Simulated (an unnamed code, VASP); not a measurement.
SrCuS2 in VASP and in the unnamed code

Contents of INCAR:

```
SYSTEM = SrCuS2
PREC     = Accurate       ! precision mode
ENCUT    = 600            ! plane-wave cutoff, eV
EDIFF    = 1E-6           ! SCF threshold, eV
ISMEAR   = -1             ! smearing method
SIGMA    = 0.1            ! smearing width, eV
LREAL    = .False.        ! projectors in reciprocal space
LASPH    = .True.         ! aspherical terms in the spheres
NELM     = 150            ! most SCF steps
ALGO     = Normal         ! electronic algorithm
ISIF     = 3              ! what is computed and relaxed
LWAVE    = .False.        ! write WAVECAR
LCHARG   = .False.        ! write CHGCAR
ISPIN    = 2              ! spin polarisation
MAGMOM   = 0 0 0 0 0 0 0 0 ! initial moments
LORBIT   = 11             ! projections on sites
LMAXMIX  = 4              ! l up to which the mixer works
IBRION   = 2              ! ionic algorithm
NSW      = 60             ! ionic steps
EDIFFG   = -0.01          ! ionic threshold
```

File KPOINTS:

```
regular mesh
0
Gamma
  4 4 2
  0 0 0
```

Contents of POSCAR:

```
SrCuS2
1.0
    4.5593921700      0.0000000000      0.0000000000
    0.0000000000      4.5593921700      0.0000000000
    0.0000000000      0.0000000000      8.9251492800
Sr Cu S
2 2 4
Direct
    0.2500000000      0.2500000000      0.6975000000
    0.7500000000      0.7500000000      0.3025000000
    0.2500000000      0.2500000000      0.0933000000
    0.7500000000      0.7500000000      0.9067000000
    0.2500000000      0.2500000000      0.3488000000
    0.7500000000      0.7500000000      0.6512000000
    0.7500000000      0.2500000000      0.0000000000
    0.2500000000      0.7500000000      0.0000000000
```

Input for the unnamed code:

```yaml
crystal:
  lattice:
    - [4.55939217, 0.0, 0.0]
    - [0.0, 4.55939217, 0.0]
    - [0.0, 0.0, 8.92514928]
  atoms:
    - { symbol: Sr, position: [0.25, 0.25, 0.6975] }
    - { symbol: Sr, position: [0.75, 0.75, 0.3025] }
    - { symbol: Cu, position: [0.25, 0.25, 0.0933] }
    - { symbol: Cu, position: [0.75, 0.75, 0.9067] }
    - { symbol: S, position: [0.25, 0.25, 0.3488] }
    - { symbol: S, position: [0.75, 0.75, 0.6512] }
    - { symbol: S, position: [0.75, 0.25, 0.0] }
    - { symbol: S, position: [0.25, 0.75, 0.0] }
kpoints:
  mp_grid: { grid: [4, 4, 2], shift: [0, 0, 0] }
magnetization:
  spin_polarized: true
scf:
  occupations: { method: fermi_dirac }
hamiltonian:
  pseudopotentials: { kind: paw }
  xc: lda
basis:
  ecutwfc: 500
output:
  forces: true
  stress: true
  eigenvalues: true
relax:
  max_steps: 40
  cell: {}
```

Alike in both runs: task relaxation of cell and atoms; functional LDA; k mesh 4 × 4 × 2; collinear spin.

|  | VASP | unnamed code |
| --- | --- | --- |
| version | VASP 6.6.1 | unnamed code |
| potentials or method | VASP PAW LDA potentials, release 64 (Sr_sv, Cu, S), cutoff 600 eV | PAW plane waves |
| occupations | fermi-dirac, width 0.1 eV | fermi-dirac |
| valence electrons in the cell | 66 | 82 |

```tsv
	VASP	unnamed code	unnamed code less VASP
gap on the k mesh at the Fermi level, each at its own relaxed structure (eV)	none	none	-
net moment per atom (μB)	0.00	0.00	0.000
relaxed volume (Å³/atom)	19.63	19.59	-0.045
relaxed cell length with the largest relative difference (Å)	8.777	8.758	-0.0187
```

LDA's correlation is that of Perdew and Zunger in VASP and of Perdew and Wang (1992) in the unnamed code. A gap of «none» marks a metal or a gap that the smearing closes. VASP's potentials hold 66 valence electrons a cell and the unnamed code's 82, so a difference there can come from the potentials and not from the codes. The unnamed code's warnings: no starting moments.

Noted on VASP's run: the volume moved by over 15 %.

How long it took:

|  | VASP | unnamed code |
| --- | --- | --- |
| wall time | not given | 83 s |
| run on | 1 core | 1 thread |
| processor | AMD EPYC 9R45 (Zen 5) | Arm Neoverse V2 |
| launch command | `mpirun -np 1 vasp_std > vasp.out` | `dft run input.yaml --threads 1 --pin off --max-ram 2560MiB --backend cpu --events-out ev --progress --plain --runs-dir out` |

Each run was timed once on a host shared with other jobs, which can slow it. The unnamed code's time covers its whole relaxation, of 7 steps. The unnamed code was a development build. These times show the scale of the cost.
